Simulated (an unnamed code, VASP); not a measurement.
## Br: VASP beside the unnamed code

INCAR

```
  ALGO = Normal
  EDIFF = 1E-7
  ENCUT = 520
  GGA = PE
  ISIF = 2
  ISMEAR = -1
  LASPH = True
  LCHARG = False
  LREAL = False
  LWAVE = False
  NBANDS = 14
  NELM = 60
  PREC = Accurate
  SIGMA = 0.05
```

Contents of KPOINTS:

```
k-points
0
Gamma
  14 14 8
```

File POSCAR:

```
Br
1.0
    3.7619665892      0.0000000001      0.0000000000
   -1.8809832946      3.2579586344      0.0000000000
    0.0000000000      0.0000000000      4.3094278130
Br
2
Direct
    0.3333333333      0.6666666667      0.2500000000
    0.6666666667      0.3333333333      0.7500000000
```

Input for the unnamed code:

```yaml
crystal:
  lattice:
    - [3.7619665892, 1.0e-10, 0.0]
    - [-1.8809832946, 3.2579586344, 0.0]
    - [0.0, 0.0, 4.309427813]
  atoms:
    - { symbol: Br, position: [0.3333333333, 0.6666666667, 0.25] }
    - { symbol: Br, position: [0.6666666667, 0.3333333333, 0.75] }
kpoints:
  mp_grid: { grid: [14, 14, 8] }
  band_path:
    path:
      - [0.0, 0.0, 0.0]
      - [0.5, 0.0, 0.0]
      - [0.3333333333, 0.3333333333, 0.0]
      - [0.0, 0.0, 0.0]
      - [0.0, 0.0, 0.5]
      - [0.5, 0.0, 0.5]
      - [0.3333333333, 0.3333333333, 0.5]
      - [0.0, 0.0, 0.5]
      - [0.5, 0.0, 0.5]
    npoints: 8
scf:
  occupations: { method: fermi_dirac, width: 0.05 }
hamiltonian:
  xc: pbe
  pseudopotentials: { kind: paw }
output:
  forces: true
  stress: true
  eigenvalues: true
  populations: true
  dos: { projected: true, de: 0.2, e_range: [-14, 8] }
```

Change from the starting cell: volume scaled by 0.92, PAW files.

Alike in both runs: task single point; functional PBE; k mesh 14 × 14 × 8; occupations fermi-dirac, width 0.05 eV; no spin polarisation.

```csv
,VASP,unnamed code
version,VASP 6.6.1,unnamed code
potentials or method,"VASP PAW PBE potentials, release 64 (Br)","PAW with the unnamed code's default frozen-core files, scalar-relativistic"
plane-wave cutoff (eV),520,420
valence electrons in the cell,14,14
```

```tsv
	VASP	unnamed code	unnamed code less VASP
pressure (GPa)	2.3	2.3	0.00
```

Time and hardware:

|  | VASP | unnamed code |
| --- | --- | --- |
| wall time | not given | 6.3 s |
| run on | 1 core | 1 thread |
| processor | Intel Xeon Platinum 8488C (Sapphire Rapids) | Arm Neoverse V1 |
| launch command | `mpirun -np 1 vasp_std > vasp.out` | `dft run input.yaml --threads 1 --pin off --max-ram 2048MiB --backend cpu --events-out ev --progress --plain --runs-dir out` |

Each run was timed once on a host shared with other jobs, which can slow it. A run may also have computed things that aren't shown. The unnamed code was a development build. These times show the scale of the cost.
